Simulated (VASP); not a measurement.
# RuC3 (Pm-3m) in VASP: further runs

RuC3 is run at these levels: PBE; tasks: single point.

All numbers are computed with VASP 6.6.1; they aren't measurements. Logs are shortened: lines on timing, memory, paths and dates and some standing lists are left out, and cuts for length are marked.

## (1) The cell of the first run

It takes space group Pm-3m (No. 221, cubic). Conventional cell: a = 3.939 Å, b = 3.939 Å, c = 3.939 Å, α = 90.00°, β = 90.00°, γ = 90.00°. Within 2.6 Å of Ru (site symmetry m-3m) lie 6 C at 1.97 Å. Within 2.6 Å of C (site symmetry 4/mmm) lie 2 Ru at 1.97 Å.

## (2) Single point, PBE

INCAR

```
  ALGO = Normal
  EDIFF = 1E-6
  ENCUT = 600
  GGA = PE
  GGA_COMPAT = False
  ISIF = 2
  ISMEAR = 0
  LASPH = True
  LCHARG = False
  LREAL = False
  LWAVE = False
  NBANDS = 21
  NELM = 120
  PREC = Accurate
  SIGMA = 0.1
```

KPOINTS

```
k-points
0
Gamma
  6 6 6
```

POSCAR

```
RuC3
1.0
    3.9388583929      0.0000000000      0.0000000000
    0.0000000000      3.9388583929      0.0000000000
    0.0000000000      0.0000000000      3.9388583929
Ru C
1 3
Direct
    0.0000000000      0.0000000000      0.0000000000
    0.5000000000      0.0000000000      0.0000000000
    0.0000000000      0.5000000000      0.0000000000
    0.0000000000      0.0000000000      0.5000000000
```

Potentials or basis: VASP PAW PBE potentials, release 64 (Ru_pv, C).

Run with:

```console
$ cat potpaw_PBE.64/Ru_pv/POTCAR potpaw_PBE.64/C/POTCAR > POTCAR
$ mpirun -np 1 vasp_std > vasp.out
```

OUTCAR:

```text
EDIFF = 1E-6
   ENCUT = 600
   GGA = PE
   ISIF = 2
   ISMEAR = 0
   LASPH = True
   LREAL = False
   NELM = 120
   PREC = Accurate

 ion  position               nearest neighbor table
   1  0.000  0.000  0.000-   2 1.97   3 1.97   4 1.97   4 1.97   3 1.97   2 1.97
   2  0.500  0.000  0.000-   1 1.97   1 1.97
   3  0.000  0.500  0.000-   1 1.97   1 1.97
   4  0.000  0.000  0.500-   1 1.97   1 1.97

  LATTYP: Found a simple cubic cell.
 ALAT       =     3.9388583929

  Lattice vectors:

 A1 = (   3.9388583929,   0.0000000000,   0.0000000000)
 A2 = (   0.0000000000,   3.9388583929,   0.0000000000)
 A3 = (   0.0000000000,   0.0000000000,   3.9388583929)

Analysis of symmetry for initial positions (statically):
=====================================================================
 Subroutine PRICEL returns:
 Original cell was already a primitive cell.

 Routine SETGRP: Setting up the symmetry group for a
 simple cubic supercell.

 Subroutine GETGRP returns: Found 48 space group operations
 (whereof 48 operations were pure point group operations)
 out of a pool of 48 trial point group operations.

The static configuration has the point symmetry O_h .

Analysis of symmetry for dynamics (positions and initial velocities):
=====================================================================
 Subroutine PRICEL returns:
 Original cell was already a primitive cell.

 Routine SETGRP: Setting up the symmetry group for a
 simple cubic supercell.

 Subroutine GETGRP returns: Found 48 space group operations
 (whereof 48 operations were pure point group operations)
 out of a pool of 48 trial point group operations.

The dynamic configuration has the point symmetry O_h .

 Subroutine INISYM returns: Found 48 space group operations
 (whereof 48 operations are pure point group operations),
 and found     1 'primitive' translations

----------------------------------------------------------------------------------------

                                     Primitive cell

  volume of cell :      61.1098

  direct lattice vectors                    reciprocal lattice vectors
     3.938858393  0.000000000  0.000000000     0.253880668  0.000000000  0.000000000
     0.000000000  3.938858393  0.000000000     0.000000000  0.253880668  0.000000000
     0.000000000  0.000000000  3.938858393     0.000000000  0.000000000  0.253880668

  length of vectors
     3.938858393  3.938858393  3.938858393     0.253880668  0.253880668  0.253880668

  position of ions in fractional coordinates (direct lattice)
     0.000000000  0.000000000  0.000000000
     0.500000000  0.000000000  0.000000000
     0.000000000  0.500000000  0.000000000
     0.000000000  0.000000000  0.500000000

  ion indices of the primitive-cell ions
   primitive index   ion index
                 1           1
                 2           2
                 3           3
                 4           4

----------------------------------------------------------------------------------------

 KPOINTS: k-points

Automatic generation of k-mesh.
 Grid dimensions read from file:
 generate k-points for:    6    6    6

 Generating k-lattice:

  Cartesian coordinates                     Fractional coordinates (reciprocal lattice)
     0.042313445  0.000000000  0.000000000     0.166666667  0.000000000  0.000000000
     0.000000000  0.042313445  0.000000000     0.000000000  0.166666667  0.000000000
     0.000000000  0.000000000  0.042313445     0.000000000  0.000000000  0.166666667

  Length of vectors
     0.042313445  0.042313445  0.042313445

  Shift w.r.t. Gamma in fractional coordinates (k-lattice)
     0.000000000  0.000000000  0.000000000

 Subroutine IBZKPT returns following result:
 ===========================================

 Found     20 irreducible k-points:

 Following reciprocal coordinates:
            Coordinates               Weight
  0.000000  0.000000  0.000000      1.000000
  0.166667  0.000000  0.000000      6.000000
  0.333333  0.000000  0.000000      6.000000
  0.500000  0.000000  0.000000      3.000000
  0.166667  0.166667  0.000000     12.000000
  0.333333  0.166667  0.000000     24.000000
[... 12 lines left out ...]
  0.500000  0.500000  0.333333      6.000000
  0.500000  0.500000  0.500000      1.000000
   k-points           NKPTS =     20   k-points in BZ     NKDIM =     20   number of bands    NBANDS=     21
   number of dos      NEDOS =    301   number of ions     NIONS =      4
   total plane-waves  NPLWV =  32768
   dimension x,y,z NGX =    32 NGY =   32 NGZ =   32
   dimension x,y,z NGXF=    64 NGYF=   64 NGZF=   64
   ions per type =               1   3
   NGX,Y,Z   is equivalent  to a cutoff of  13.51, 13.51, 13.51 a.u.
   NGXF,Y,Z  is equivalent  to a cutoff of  27.01, 27.01, 27.01 a.u.
 SYSTEM =  unknown system
   PREC   = accura    normal or accurate (medium, high low for compatibility)
   ISTART =      0    job   : 0-new  1-cont  2-samecut
   ICHARG =      2    charge: 1-file 2-atom 10-const
   ISPIN  =      1    spin polarized calculation?
   LNONCOLLINEAR =      F non collinear calculations
   LSORBIT =      F    spin-orbit coupling
   LASPH  =      T    aspherical Exc in radial PAW
   ENCUT  =  600.0 eV  44.10 Ry    6.64 a.u.   7.87  7.87  7.87*2*pi/ulx,y,z
   NELM   =    120;   NELMIN=  2; NELMDL= -5     # of ELM steps
   EDIFF  = 0.1E-05   stopping-criterion for ELM
   LREAL  =      F    real-space projection
   EDIFFG = 0.1E-04   stopping-criterion for IOM
   NSW    =      0    number of steps for IOM
   IBRION =     -1    ionic relax: 0-MD 1-quasi-New 2-CG
   NFREE  =      0    steps in history (QN), initial steepest desc. (CG)
   ISIF   =      2    stress and relaxation
   ISYM   =      2    0-nonsym 1-usesym 2-fastsym
   POTIM  = 0.5000    time-step for ionic-motion
   TEBEG  =    0.0;   TEEND  =   0.0 temperature during run
   PSTRESS=    0.0 pullay stress
   NELECT =      26.0000    total number of electrons
   NUPDOWN=      -1.0000    fix difference up-down
   EMIN   =  10.00;   EMAX   =-10.00  energy-range for DOS
   EFERMI =   0.00;   METHOD = LEGACY
   ISMEAR =     0;   SIGMA  =   0.10  broadening in eV -4-tet -1-fermi 0-gaus
   EFERMI_NEDOS =   21; number of points for ismear=-14 and -15
   IALGO  =     38    algorithm
   IMIX   =      4    mixing-type and parameters
     AMIX     =   0.40;   BMIX     =  1.00
     AMIX_MAG =   1.60;   BMIX_MAG =  1.00
  volume/ion in A,a.u.               =      15.28       103.10
  Fermi-wavevector in a.u.,A,eV,Ry     =   1.231295  2.326811 20.627633  1.516088
  Thomas-Fermi vector in A             =   2.366110
   LORBIT       =      0    0 simple, 1 ext, 2 COOP (PROOUT), +10 PAW based schemes
   GGA     = PE    functional components
   LHFCALC =     F    Hartree Fock is set to
   AEXX    =    0.0000 exact exchange contribution
   IVDW    =     0    specifies the selected vdW correction
   LEPSILON=     F    determine dielectric tensor
   LRPA    =     F    only Hartree local field effects (RPA)
 non-spin polarized calculation
 Gauss-broadening in eV      SIGMA  =   0.10
  energy-cutoff  :      600.00
  volume of cell :       61.11
 maximum number of plane-waves:      2054
 NGX is ok and might be reduce to    32

 number of electron      25.9999999 magnetization

 Free energy of the ion-electron system (eV)
  ---------------------------------------------------
  ext. energy  EPLUGINS =         0.00000000
  ---------------------------------------------------
  free energy    TOTEN  =       -26.70926185 eV

  energy without entropy =      -26.67979293  energy(sigma->0) =      -26.69452739

 E-fermi :   3.6316     XC(G=0):  -9.5070

 val. band max:        3.6241569937   @ k =   0.5000   0.5000   0.1667
 cond. band min:       3.6331567070   @ k =   0.1667   0.1667   0.0000
 fundamental gap:      0.0089997133
 Fermi energy:         3.6315526666

 k-point     1 :       0.0000    0.0000    0.0000
  band No.  band energies     occupation
      1     -41.0019      2.00000
      2     -41.0019      2.00000
      3     -41.0019      2.00000
      4      -9.1365      2.00000
      5      -7.1742      2.00000
      6      -7.1742      2.00000
[... 13 lines left out ...]
     20       5.5341      0.00000
     21       9.9799      0.00000

 k-point     2 :       0.1667    0.0000    0.0000
  band No.  band energies     occupation
      1     -41.0028      2.00000
      2     -41.0016      2.00000
      3     -41.0016      2.00000
      4      -8.9562      2.00000
      5      -7.1554      2.00000
      6      -7.0557      2.00000
[... 13 lines left out ...]
     20       7.3945      0.00000
     21      10.4702      0.00000

 k-point     3 :       0.3333    0.0000    0.0000
  band No.  band energies     occupation
      1     -41.0049      2.00000
      2     -41.0012      2.00000
      3     -41.0012      2.00000
      4      -8.5869      2.00000
      5      -7.1172      2.00000
      6      -6.6623      2.00000
[... 13 lines left out ...]
     20       9.0549      0.00000
     21      11.6844      0.00000

 k-point     4 :       0.5000    0.0000    0.0000
  band No.  band energies     occupation
      1     -41.0058      2.00000
      2     -41.0009      2.00000
      3     -41.0009      2.00000
      4      -8.4080      2.00000
      5      -7.0979      2.00000
      6      -6.2826      2.00000
[... 13 lines left out ...]
     20       9.6094      0.00000
     21      11.6792      0.00000

 k-point     5 :       0.1667    0.1667    0.0000
  band No.  band energies     occupation
      1     -41.0026      2.00000
      2     -41.0026      2.00000
      3     -41.0014      2.00000
      4      -8.7672      2.00000
      5      -7.0802      2.00000
      6      -6.9916      2.00000
[... 13 lines left out ...]
     20       8.2093      0.00000
     21      10.9100      0.00000

 k-point     6 :       0.3333    0.1667    0.0000
  band No.  band energies     occupation
      1     -41.0046      2.00000
      2     -41.0022      2.00000
      3     -41.0009      2.00000
      4      -8.3826      2.00000
      5      -7.0109      2.00000
      6      -6.6150      2.00000
[... 13 lines left out ...]
     20       9.7794      0.00000
     21      11.6880      0.00000

 k-point     7 :       0.5000    0.1667    0.0000
  band No.  band energies     occupation
      1     -41.0056      2.00000
      2     -41.0019      2.00000
      3     -41.0007      2.00000
      4      -8.2004      2.00000
      5      -6.9846      2.00000
      6      -6.2182      2.00000
[... 13 lines left out ...]
     20      10.3668      0.00000
     21      11.6791      0.00000
[... 195 lines left out ...]
      1     -41.0046      2.00000
      2     -41.0046      2.00000
      3     -41.0010      2.00000
      4      -7.3561      2.00000
      5      -5.9288      2.00000
      6      -5.9288      2.00000
[... 13 lines left out ...]
     20      11.3369      0.00000
     21      11.7633      0.00000

 k-point    17 :       0.3333    0.3333    0.3333
  band No.  band energies     occupation
      1     -41.0034      2.00000
      2     -41.0033      2.00000
      3     -41.0033      2.00000
      4      -7.0372      2.00000
      5      -6.3296      2.00000
      6      -6.3296      2.00000
[... 13 lines left out ...]
     20      11.4629      0.00000
     21      11.4629      0.00000

 k-point    18 :       0.5000    0.3333    0.3333
  band No.  band energies     occupation
      1     -41.0043      2.00000
      2     -41.0031      2.00000
      3     -41.0031      2.00000
      4      -6.7589      2.00000
      5      -6.2828      2.00000
      6      -5.8736      2.00000
[... 13 lines left out ...]
     20      11.4613      0.00000
     21      11.6795      0.00000

 k-point    19 :       0.5000    0.5000    0.3333
  band No.  band energies     occupation
      1     -41.0041      2.00000
      2     -41.0041      2.00000
      3     -41.0028      2.00000
      4      -6.4769      2.00000
      5      -5.7939      2.00000
      6      -5.7939      2.00000
[... 13 lines left out ...]
     20      11.6838      0.00000
     21      11.9247      0.00000

 k-point    20 :       0.5000    0.5000    0.5000
  band No.  band energies     occupation
      1     -41.0038      2.00000
      2     -41.0038      2.00000
      3     -41.0038      2.00000
      4      -5.7158      2.00000
      5      -5.7158      2.00000
      6      -5.7158      2.00000
[... 13 lines left out ...]
     20      11.7557      0.00000
     21      13.1262      0.00000

------------------------ aborting loop because EDIFF is reached ----------------------------------------

  FORCE on cell =-STRESS in cart. coord.  units (eV):
  Direction    XX          YY          ZZ          XY          YZ          ZX
  --------------------------------------------------------------------------------------
  -------------------------------------------------------------------------------------
  Total        0.0333089      0.0333089      0.0333089      0.0000000      0.0000000      0.0000000
  in kB        0.8732923      0.8732923      0.8732923      0.0000000      0.0000000      0.0000000
  external PRESSURE =       0.8732923 kB  Pullay stress =       0.0000000 kB

 VOLUME and BASIS-vectors are now :
 -----------------------------------------------------------------------------
  energy-cutoff  :      600.00
  volume of cell :       61.11
      direct lattice vectors                 reciprocal lattice vectors
     3.938858393  0.000000000  0.000000000     0.253880668  0.000000000  0.000000000
     0.000000000  3.938858393  0.000000000     0.000000000  0.253880668  0.000000000
     0.000000000  0.000000000  3.938858393     0.000000000  0.000000000  0.253880668

 POSITION                                       TOTAL-FORCE (eV/Angst)
 -----------------------------------------------------------------------------------
      0.00000      0.00000      0.00000         0.000000      0.000000      0.000000
      1.96943      0.00000      0.00000         0.000000      0.000000      0.000000
      0.00000      1.96943      0.00000         0.000000      0.000000      0.000000
      0.00000      0.00000      1.96943         0.000000      0.000000      0.000000
 -----------------------------------------------------------------------------------
    total drift:                               -0.000000     -0.000000     -0.000000

  FREE ENERGIE OF THE ION-ELECTRON SYSTEM (eV)
  ---------------------------------------------------
  free  energy   TOTEN  =       -26.7092618515 eV

  energy  without entropy=      -26.6797929309  energy(sigma->0) =      -26.69452739
```

Run time: 17 s. Hardware: 1 thread of Intel Xeon (Emerald Rapids), shared host; peak memory 0.18 GiB.

Results:

```
Free energy            : -26.7093 eV
Pressure               : 0.1 GPa
Band gap on the k mesh : zero (bands 13 and 14 overlap by 2.47 eV)
```

## (3) Single point, PBE

This run uses another cell than the first one, of 11.27 Å³/atom.

INCAR

```
ALGO = Normal
EDIFF = 1E-6
ENCUT = 600
GGA = PE
GGA_COMPAT = False
ISIF = 2
ISMEAR = 0
LASPH = True
LCHARG = False
LREAL = False
LWAVE = False
NBANDS = 21
NELM = 120
PREC = Accurate
SIGMA = 0.1
```

KPOINTS is that of step 2.

POSCAR

```
RuC3
1.0
    3.5586476588      0.0000000000      0.0000000000
    0.0000000000      3.5586476588      0.0000000000
    0.0000000000      0.0000000000      3.5586476588
Ru C
1 3
Direct
    0.0000000000      0.0000000000      0.0000000000
    0.5000000000      0.0000000000      0.0000000000
    0.0000000000      0.5000000000      0.0000000000
    0.0000000000      0.0000000000      0.5000000000
```

Potentials or basis: VASP PAW PBE potentials, release 64 (Ru_pv, C).

Run with:

```console
$ cat potpaw_PBE.64/Ru_pv/POTCAR potpaw_PBE.64/C/POTCAR > POTCAR
$ mpirun -np 1 vasp_std > vasp.out
```

OUTCAR:

```text
EDIFF = 1E-6
   ENCUT = 600
   GGA = PE
   ISIF = 2
   ISMEAR = 0
   LASPH = True
   LREAL = False
   NELM = 120
   PREC = Accurate

 ion  position               nearest neighbor table
   1  0.000  0.000  0.000-   2 1.78   3 1.78   4 1.78   4 1.78   3 1.78   2 1.78
   2  0.500  0.000  0.000-   1 1.78   1 1.78
   3  0.000  0.500  0.000-   1 1.78   1 1.78
   4  0.000  0.000  0.500-   1 1.78   1 1.78

  LATTYP: Found a simple cubic cell.
[... 669 lines left out ...]

  FORCE on cell =-STRESS in cart. coord.  units (eV):
  Direction    XX          YY          ZZ          XY          YZ          ZX
  --------------------------------------------------------------------------------------
  -------------------------------------------------------------------------------------
  Total       24.8128732     24.8128732     24.8128732      0.0000000     -0.0000000      0.0000000
  in kB      882.1301502    882.1301502    882.1301502      0.0000000     -0.0000000      0.0000000
  external PRESSURE =     882.1301502 kB  Pullay stress =       0.0000000 kB

 VOLUME and BASIS-vectors are now :
 -----------------------------------------------------------------------------
  energy-cutoff  :      600.00
  volume of cell :       45.07
      direct lattice vectors                 reciprocal lattice vectors
     3.558647659  0.000000000  0.000000000     0.281005622  0.000000000  0.000000000
     0.000000000  3.558647659  0.000000000     0.000000000  0.281005622  0.000000000
     0.000000000  0.000000000  3.558647659     0.000000000  0.000000000  0.281005622

 POSITION                                       TOTAL-FORCE (eV/Angst)
 -----------------------------------------------------------------------------------
      0.00000      0.00000      0.00000         0.000000      0.000000      0.000000
      1.77932      0.00000      0.00000         0.000000      0.000000      0.000000
      0.00000      1.77932      0.00000         0.000000      0.000000      0.000000
      0.00000      0.00000      1.77932         0.000000      0.000000      0.000000
 -----------------------------------------------------------------------------------
    total drift:                               -0.000000     -0.000000     -0.000000

  FREE ENERGIE OF THE ION-ELECTRON SYSTEM (eV)
  ---------------------------------------------------
  free  energy   TOTEN  =       -23.2728821573 eV

  energy  without entropy=      -23.2489135468  energy(sigma->0) =      -23.26089785
```

OSZICAR:

```text
N       E                     dE             d eps       ncg     rms          rms(c)
DAV:   1     0.213257258296E+03    0.21326E+03   -0.15596E+04   840   0.134E+03
DAV:   2    -0.169851715763E+02   -0.23024E+03   -0.22286E+03  1009   0.347E+02
DAV:   3    -0.264071535159E+02   -0.94220E+01   -0.92080E+01   953   0.682E+01
DAV:   4    -0.265559312602E+02   -0.14878E+00   -0.14675E+00  1033   0.867E+00
DAV:   5    -0.265589110370E+02   -0.29798E-02   -0.29792E-02  1078   0.104E+00    0.538E+01
DAV:   6    -0.239797693799E+02    0.25791E+01   -0.15309E+01   910   0.373E+01    0.687E+00
DAV:   7    -0.233940718458E+02    0.58570E+00   -0.41075E+00   920   0.197E+01    0.132E+01
DAV:   8    -0.232731193445E+02    0.12095E+00   -0.25232E-01   975   0.447E+00    0.259E+00
DAV:   9    -0.232730339336E+02    0.85411E-04   -0.41634E-02   915   0.156E+00    0.485E-01
DAV:  10    -0.232728409581E+02    0.19298E-03   -0.71339E-03   915   0.586E-01    0.120E-01
DAV:  11    -0.232727909609E+02    0.49997E-04   -0.40488E-04   966   0.175E-01    0.390E-02
DAV:  12    -0.232728792831E+02   -0.88322E-04   -0.15030E-04   895   0.647E-02    0.287E-02
DAV:  13    -0.232728818249E+02   -0.25419E-05   -0.64060E-06  1035   0.187E-02    0.410E-03
DAV:  14    -0.232728821573E+02   -0.33237E-06   -0.20359E-06   853   0.740E-03
   1 F= -.23272882E+02 E0= -.23260898E+02  d E =-.239686E-01
```

stdout:

```text
POSCAR found type information on POSCAR RuC
 POSCAR found :  2 types and       4 ions
 scaLAPACK will be used
 LDA part: xc-table for (Slater+PW92), standard interpolation
 POSCAR, INCAR and KPOINTS ok, starting setup
 FFT: planning ... GRIDC
 FFT: planning ... GRID_SOFT
 FFT: planning ... GRID
 WAVECAR not read
 entering main loop
```

Wall time 18 s (1 thread of Intel Xeon 8481C, shared host); peak memory 0.17 GiB.

Results:

| Property | Result |
| --- | --- |
| Free energy | -23.2729 eV |
| Pressure | 88.2 GPa |
| Band gap on the k mesh | zero (bands 13 and 14 overlap by 3.81 eV) |

Levels at points of the mesh, in eV from the Fermi level:
```
           k point  band 11  band 12  band 13  band 14  band 15  band 16
(0.00, 0.00, 0.00)    -3.62    -3.62     0.04     0.04     0.04     1.71
(0.50, 0.00, 0.00)    -2.46    -2.46    -1.46    -1.09     1.35     1.35
(0.50, 0.50, 0.00)    -6.24    -1.08    -1.08    -0.55     2.33     2.91
(0.50, 0.50, 0.50)    -8.45    -6.55     2.72     2.72     2.72     2.96
```

Caveat: the cell stands under pressure.

The gap in the log of VASP goes by the Fermi energy; the results here count the filled bands.